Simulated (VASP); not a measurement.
# ErO (Pm-3m) in VASP: a series of runs

Aim: see how the results for ErO move with the level of theory and the settings. Levels: PBE, LDA+U. Tasks: single point.

Program: VASP 6.6.1. These are calculated values, not measurements. Logs are shortened: lines on timing, memory, paths and dates and some standing lists are left out, and cuts for length are marked.

## (1) The cell of the first run

It takes space group Pm-3m (No. 221, cubic). The conventional cell has a = 2.744 Å, b = 2.744 Å, c = 2.744 Å, α = 90.00°, β = 90.00°, γ = 90.00°. Within 3.1 Å of Er (site symmetry m-3m) lie 8 O at 2.38 Å and 6 Er at 2.74 Å. O (site symmetry m-3m) has 8 Er at 2.38 Å and 6 O at 2.74 Å within 3.1 Å.

## (2) Single point, PBE, collinear spin, ferromagnetic start

INCAR reads:

```
PREC = Accurate ; ENCUT = 600
EDIFF = 1E-6 ; ISMEAR = -1
SIGMA = 0.05 ; LREAL = False
LASPH = True ; NELM = 200
ALGO = Normal ; ISIF = 2
LWAVE = False ; LCHARG = False
ISPIN = 2 ; MAGMOM = 4.5 0
LORBIT = 11 ; LMAXMIX = 6
GGA = PE ; NBANDS = 25
GGA_COMPAT = False
```

KPOINTS reads:

```
Automatic mesh
0
Gamma
  10 10 10
```

POSCAR reads:

```
ErO
1.0
    2.7442915000      0.0000000000      0.0000000000
    0.0000000000      2.7442915000      0.0000000000
    0.0000000000      0.0000000000      2.7442915000
Er O
1 1
Direct
    0.0000000000      0.0000000000      0.0000000000
    0.5000000000      0.5000000000      0.5000000000
```

Potentials or basis: VASP PAW PBE potentials, release 64 (Er, O).

Run with:

```bash
$ cat potpaw_PBE.64/Er/POTCAR potpaw_PBE.64/O/POTCAR > POTCAR
$ mpirun -np 1 vasp_std > vasp.out
```

OUTCAR:

```text
PREC = Accurate
   ENCUT = 600
   EDIFF = 1E-6
   ISMEAR = -1
   LREAL = False
   LASPH = True
   NELM = 200
   ISIF = 2
   ISPIN = 2
   LORBIT = 11
   GGA = PE

 ion  position               nearest neighbor table
   1  0.000  0.000  0.000-   2 2.38   2 2.38   2 2.38   2 2.38   2 2.38   2 2.38   2 2.38   2 2.38

   2  0.500  0.500  0.500-   1 2.38   1 2.38   1 2.38   1 2.38   1 2.38   1 2.38   1 2.38   1 2.38

  LATTYP: Found a simple cubic cell.
 ALAT       =     2.7442915000

  Lattice vectors:

 A1 = (   2.7442915000,   0.0000000000,   0.0000000000)
 A2 = (   0.0000000000,   2.7442915000,   0.0000000000)
 A3 = (   0.0000000000,   0.0000000000,   2.7442915000)

Analysis of symmetry for initial positions (statically):
=====================================================================
 Subroutine PRICEL returns:
 Original cell was already a primitive cell.

 Routine SETGRP: Setting up the symmetry group for a
 simple cubic supercell.

 Subroutine GETGRP returns: Found 48 space group operations
 (whereof 48 operations were pure point group operations)
 out of a pool of 48 trial point group operations.

The static configuration has the point symmetry O_h .

Analysis of symmetry for dynamics (positions and initial velocities):
=====================================================================
 Subroutine PRICEL returns:
 Original cell was already a primitive cell.

 Routine SETGRP: Setting up the symmetry group for a
 simple cubic supercell.

 Subroutine GETGRP returns: Found 48 space group operations
 (whereof 48 operations were pure point group operations)
 out of a pool of 48 trial point group operations.

The dynamic configuration has the point symmetry O_h .

Analysis of structural, dynamic, and magnetic symmetry:
=====================================================================
 Subroutine PRICEL returns:
 Original cell was already a primitive cell.

 Routine SETGRP: Setting up the symmetry group for a
 simple cubic supercell.

 Subroutine GETGRP returns: Found 48 space group operations
 (whereof 48 operations were pure point group operations)
 out of a pool of 48 trial point group operations.

The overall configuration has the point symmetry O_h .

 Subroutine INISYM returns: Found 48 space group operations
 (whereof 48 operations are pure point group operations),
 and found     1 'primitive' translations

----------------------------------------------------------------------------------------

                                     Primitive cell

  volume of cell :      20.6676

  direct lattice vectors                    reciprocal lattice vectors
     2.744291500  0.000000000  0.000000000     0.364392777  0.000000000  0.000000000
     0.000000000  2.744291500  0.000000000     0.000000000  0.364392777  0.000000000
     0.000000000  0.000000000  2.744291500     0.000000000  0.000000000  0.364392777

  length of vectors
     2.744291500  2.744291500  2.744291500     0.364392777  0.364392777  0.364392777

  position of ions in fractional coordinates (direct lattice)
     0.000000000  0.000000000  0.000000000
     0.500000000  0.500000000  0.500000000

  ion indices of the primitive-cell ions
   primitive index   ion index
                 1           1
                 2           2

----------------------------------------------------------------------------------------

 KPOINTS: Automatic mesh

Automatic generation of k-mesh.
 Grid dimensions read from file:
 generate k-points for:   10   10   10

 Generating k-lattice:

  Cartesian coordinates                     Fractional coordinates (reciprocal lattice)
     0.036439278  0.000000000  0.000000000     0.100000000  0.000000000  0.000000000
     0.000000000  0.036439278  0.000000000     0.000000000  0.100000000  0.000000000
     0.000000000  0.000000000  0.036439278     0.000000000  0.000000000  0.100000000

  Length of vectors
     0.036439278  0.036439278  0.036439278

  Shift w.r.t. Gamma in fractional coordinates (k-lattice)
     0.000000000  0.000000000  0.000000000

 Subroutine IBZKPT returns following result:
 ===========================================

 Found     56 irreducible k-points:

 Following reciprocal coordinates:
            Coordinates               Weight
  0.000000  0.000000  0.000000      1.000000
  0.100000  0.000000  0.000000      6.000000
  0.200000  0.000000  0.000000      6.000000
  0.300000  0.000000  0.000000      6.000000
  0.400000  0.000000  0.000000      6.000000
  0.500000  0.000000  0.000000      3.000000
[... 16 lines left out ...]
  0.200000  0.100000  0.100000     24.000000
  0.300000  0.100000  0.100000     24.000000
 [... further k-points ...]
   k-points           NKPTS =     56   k-points in BZ     NKDIM =     56   number of bands    NBANDS=     25
   number of dos      NEDOS =    301   number of ions     NIONS =      2
   total plane-waves  NPLWV =  13824
   dimension x,y,z NGX =    24 NGY =   24 NGZ =   24
   dimension x,y,z NGXF=    48 NGYF=   48 NGZF=   48
   ions per type =               1   1
   NGX,Y,Z   is equivalent  to a cutoff of  14.54, 14.54, 14.54 a.u.
   NGXF,Y,Z  is equivalent  to a cutoff of  29.08, 29.08, 29.08 a.u.
 SYSTEM =  unknown system
   PREC   = accura    normal or accurate (medium, high low for compatibility)
   ISTART =      0    job   : 0-new  1-cont  2-samecut
   ICHARG =      2    charge: 1-file 2-atom 10-const
   ISPIN  =      2    spin polarized calculation?
   LNONCOLLINEAR =      F non collinear calculations
   LSORBIT =      F    spin-orbit coupling
   LASPH  =      T    aspherical Exc in radial PAW
   ENCUT  =  600.0 eV  44.10 Ry    6.64 a.u.   5.48  5.48  5.48*2*pi/ulx,y,z
   NELM   =    200;   NELMIN=  2; NELMDL= -5     # of ELM steps
   EDIFF  = 0.1E-05   stopping-criterion for ELM
   LREAL  =      F    real-space projection
   EDIFFG = 0.1E-04   stopping-criterion for IOM
   NSW    =      0    number of steps for IOM
   IBRION =     -1    ionic relax: 0-MD 1-quasi-New 2-CG
   NFREE  =      0    steps in history (QN), initial steepest desc. (CG)
   ISIF   =      2    stress and relaxation
   ISYM   =      2    0-nonsym 1-usesym 2-fastsym
   POTIM  = 0.5000    time-step for ionic-motion
   TEBEG  =    0.0;   TEEND  =   0.0 temperature during run
   PSTRESS=    0.0 pullay stress
   NELECT =      28.0000    total number of electrons
   NUPDOWN=      -1.0000    fix difference up-down
   EMIN   =  10.00;   EMAX   =-10.00  energy-range for DOS
   EFERMI =   0.00;   METHOD = LEGACY
   ISMEAR =    -1;   SIGMA  =   0.05  broadening in eV -4-tet -1-fermi 0-gaus
   EFERMI_NEDOS =   21; number of points for ismear=-14 and -15
   IALGO  =     38    algorithm
   IMIX   =      4    mixing-type and parameters
     AMIX     =   0.40;   BMIX     =  1.00
     AMIX_MAG =   1.60;   BMIX_MAG =  1.00
  volume/ion in A,a.u.               =      10.33        69.74
  Fermi-wavevector in a.u.,A,eV,Ry     =   1.811468  3.423178 44.646366  3.281415
  Thomas-Fermi vector in A             =   2.869916
   LORBIT       =     11    0 simple, 1 ext, 2 COOP (PROOUT), +10 PAW based schemes
   GGA     = PE    functional components
   LHFCALC =     F    Hartree Fock is set to
   AEXX    =    0.0000 exact exchange contribution
   IVDW    =     0    specifies the selected vdW correction
   LEPSILON=     F    determine dielectric tensor
   LRPA    =     F    only Hartree local field effects (RPA)
 spin polarized calculation
  energy-cutoff  :      600.00
  volume of cell :       20.67
 maximum number of plane-waves:       739
 NGX is ok and might be reduce to    24

 number of electron      27.9999986 magnetization       2.2469004

 Free energy of the ion-electron system (eV)
  ---------------------------------------------------
  ext. energy  EPLUGINS =         0.00000000
  ---------------------------------------------------
  free energy    TOTEN  =       -13.91812498 eV

  energy without entropy =      -13.86908696  energy(sigma->0) =      -13.89360597

 E-fermi :   7.5336     XC(G=0): -13.9367

 val. band max:        7.5313631173   @ k =   0.5000   0.5000   0.4000
 cond. band min:       7.5345781072   @ k =   0.5000   0.3000   0.3000
 fundamental gap:      0.0032149899
 Fermi energy:         7.5336193841

 spin component 1

 k-point     1 :       0.0000    0.0000    0.0000
  band No.  band energies     occupation
      1     -42.2971      1.00000
      2     -15.2818      1.00000
      3     -15.2818      1.00000
      4     -15.2818      1.00000
      5     -13.5696      1.00000
      6       3.1019      1.00000
[... 17 lines left out ...]
     24      30.8843      0.00000
     25      30.8843      0.00000

 k-point     2 :       0.1000    0.0000    0.0000
  band No.  band energies     occupation
      1     -42.2684      1.00000
      2     -15.9302      1.00000
      3     -15.2472      1.00000
      4     -15.2472      1.00000
      5     -13.0631      1.00000
      6       2.5717      1.00000
[... 17 lines left out ...]
     24      30.4213      0.00000
     25      30.4590      0.00000

 k-point     3 :       0.2000    0.0000    0.0000
  band No.  band energies     occupation
      1     -42.1925      1.00000
      2     -17.0364      1.00000
      3     -15.1555      1.00000
      4     -15.1555      1.00000
      5     -12.2911      1.00000
      6       1.3975      1.00000
[... 552 lines left out ...]
 k-point    23 :       0.2000    0.1000    0.1000
  band No.  band energies     occupation
      1     -42.1367      1.00000
      2     -16.9770      1.00000
      3     -15.6099      1.00000
      4     -15.4162      1.00000
      5     -11.9326      1.00000
      6       1.3528      1.00000
[... 17 lines left out ...]
     24      28.0330      0.00000
     25      29.5413      0.00000

 k-point    24 :       0.3000    0.1000    0.1000
  band No.  band energies     occupation
      1     -42.0421      1.00000
      2     -17.8917      1.00000
      3     -15.4567      1.00000
      4     -15.2915      1.00000
      5     -11.5487      1.00000
      6       0.4182      1.00000
[... 17 lines left out ...]
     24      27.8380      0.00000
     25      28.3625      0.00000

 [... further k-points ...]

 spin component 2

 k-point     1 :       0.0000    0.0000    0.0000
  band No.  band energies     occupation
      1     -41.3550      1.00000
      2     -14.6028      1.00000
      3     -14.6028      1.00000
      4     -14.6028      1.00000
      5     -13.5061      1.00000
      6       3.3173      1.00000
[... 17 lines left out ...]
     24      31.0454      0.00000
     25      31.0791      0.00000

 k-point     2 :       0.1000    0.0000    0.0000
  band No.  band energies     occupation
      1     -41.3242      1.00000
      2     -15.3914      1.00000
      3     -14.5659      1.00000
      4     -14.5659      1.00000
      5     -12.8756      1.00000
      6       2.7214      1.00000
[... 17 lines left out ...]
     24      30.5587      0.00000
     25      30.6463      0.00000

 k-point     3 :       0.2000    0.0000    0.0000
  band No.  band energies     occupation
      1     -41.2426      1.00000
      2     -16.5700      1.00000
      3     -14.4678      1.00000
      4     -14.4678      1.00000
      5     -12.0685      1.00000
      6       1.4892      1.00000
[... 552 lines left out ...]
 k-point    23 :       0.2000    0.1000    0.1000
  band No.  band energies     occupation
      1     -41.1828      1.00000
      2     -16.5158      1.00000
      3     -14.9729      1.00000
      4     -14.7486      1.00000
      5     -11.6646      1.00000
      6       1.4436      1.00000
[... 17 lines left out ...]
     24      28.2245      0.00000
     25      29.6773      0.00000

 k-point    24 :       0.3000    0.1000    0.1000
  band No.  band energies     occupation
      1     -41.0810      1.00000
      2     -17.4546      1.00000
      3     -14.8094      1.00000
      4     -14.6148      1.00000
      5     -11.3056      1.00000
      6       0.4919      1.00000
[... 17 lines left out ...]
     24      27.9746      0.00000
     25      28.4936      0.00000

 [... further k-points ...]

------------------------ aborting loop because EDIFF is reached ----------------------------------------

  FORCE on cell =-STRESS in cart. coord.  units (eV):
  Direction    XX          YY          ZZ          XY          YZ          ZX
  --------------------------------------------------------------------------------------
  -------------------------------------------------------------------------------------
  Total        6.4204238      6.4204238      6.4204238      0.0000000     -0.0000000     -0.0000000
  in kB      497.7182393    497.7182393    497.7182393      0.0000000     -0.0000000     -0.0000000
  external PRESSURE =     497.7182393 kB  Pullay stress =       0.0000000 kB

 VOLUME and BASIS-vectors are now :
 -----------------------------------------------------------------------------
  energy-cutoff  :      600.00
  volume of cell :       20.67
      direct lattice vectors                 reciprocal lattice vectors
     2.744291500  0.000000000  0.000000000     0.364392777  0.000000000  0.000000000
     0.000000000  2.744291500  0.000000000     0.000000000  0.364392777  0.000000000
     0.000000000  0.000000000  2.744291500     0.000000000  0.000000000  0.364392777

 POSITION                                       TOTAL-FORCE (eV/Angst)
 -----------------------------------------------------------------------------------
      0.00000      0.00000      0.00000         0.000000      0.000000      0.000000
      1.37215      1.37215      1.37215         0.000000      0.000000      0.000000
 -----------------------------------------------------------------------------------
    total drift:                                0.000000      0.000000     -0.000000

  FREE ENERGIE OF THE ION-ELECTRON SYSTEM (eV)
  ---------------------------------------------------
  free  energy   TOTEN  =       -13.9181249756 eV

  energy  without entropy=      -13.8690869621  energy(sigma->0) =      -13.89360597

 total charge

# of ion       s       p       d       f       tot
--------------------------------------------------
    1        2.071   5.850   0.706  11.496  20.123
    2        1.552   3.541   0.000   0.000   5.093
--------------------------------------------------
tot          3.624   9.390   0.706  11.496  25.216

 magnetization (x)

# of ion       s       p       d       f       tot
--------------------------------------------------
    1       -0.001  -0.023  -0.055   2.316   2.236
    2        0.001   0.023   0.000   0.000   0.024
--------------------------------------------------
tot          0.001  -0.000  -0.055   2.316   2.261
```

Wall time 2.2 min (1 thread of Intel Xeon (Emerald Rapids), shared host); peak memory 0.2 GiB.

Results:

```yaml
Free_energy: -13.9181 eV
Pressure: 49.8 GPa
Net_moment: 2.25 μB per cell
Site_moments: Er +2.24; O +0.02 μB
Valence_electrons_inside_the_program's_atomic_spheres: Er 20.12; O 5.09
```

Caveat: the magnetic or orbital state may not be the lowest; the cell stands under pressure; spin-orbit coupling is left out, which moves the levels of the heavy elements; semilocal functionals describe open f shells poorly, which spoils levels, moments and volumes. The state reached can hang on the start; a lower one may exist.

## (3) Single point, LDA+U

INCAR reads:

```
PREC = Accurate
ENCUT = 600
EDIFF = 1E-6
ISMEAR = 0
SIGMA = 0.05
LREAL = F
LASPH = T
NELM = 200
ALGO = Normal
ISIF = 2
LWAVE = F
LCHARG = F
LMAXMIX = 6
LDAU = T
LDAUTYPE = 2
LDAUL = 3 -1
LDAUU = 4 0
LDAUJ = 0 0
LDAUPRINT = 1
GGA = CA
NBANDS = 21
GGA_COMPAT = F
```

KPOINTS reads:

```
Automatic mesh
0
Gamma
  7 7 7
```

POSCAR is that of step 2.

Potentials or basis: VASP PAW PBE potentials, release 64 (Er, O).

Run with:

```bash
$ cat potpaw_PBE.64/Er/POTCAR potpaw_PBE.64/O/POTCAR > POTCAR
$ mpirun -np 1 vasp_std > vasp.out
```

It took 19 s on 1 thread of Intel Xeon 8481C, shared host; peak memory 0.14 GiB.

It converged, with:

* Free energy: -13.4054 eV
* Pressure: 34.3 GPa
* Band gap on the k mesh: zero (bands 14 and 15 overlap by 0.07 eV)

Levels at points of the mesh, in eV from the Fermi level:
| k point | band 11 | band 12 | band 13 | band 14 | band 15 | band 16 | band 17 | band 18 |
| --- | --- | --- | --- | --- | --- | --- | --- | --- |
| (0.00, 0.00, 0.00) | -1.12 | -0.79 | -0.79 | 0.06 | 0.06 | 0.06 | 2.15 | 4.35 |

Eigenvalues of the final occupation matrices:
```csv
site,spin,trace,eigenvalues
site 1 f,1,5.86,0.03 0.96 0.96 0.96 0.99 0.99 0.99
site 1 f,2,5.86,0.03 0.96 0.96 0.96 0.99 0.99 0.99
```

Caveat: the cell stands under pressure; the PAW data sets were made with another functional, which shifts forces and pressure a little; spin-orbit coupling is left out, which moves the levels of the heavy elements; the run has no spin polarisation; U without spin polarisation on a metal has little footing.

The gap in the log of VASP goes by the Fermi energy; the results here count the filled bands.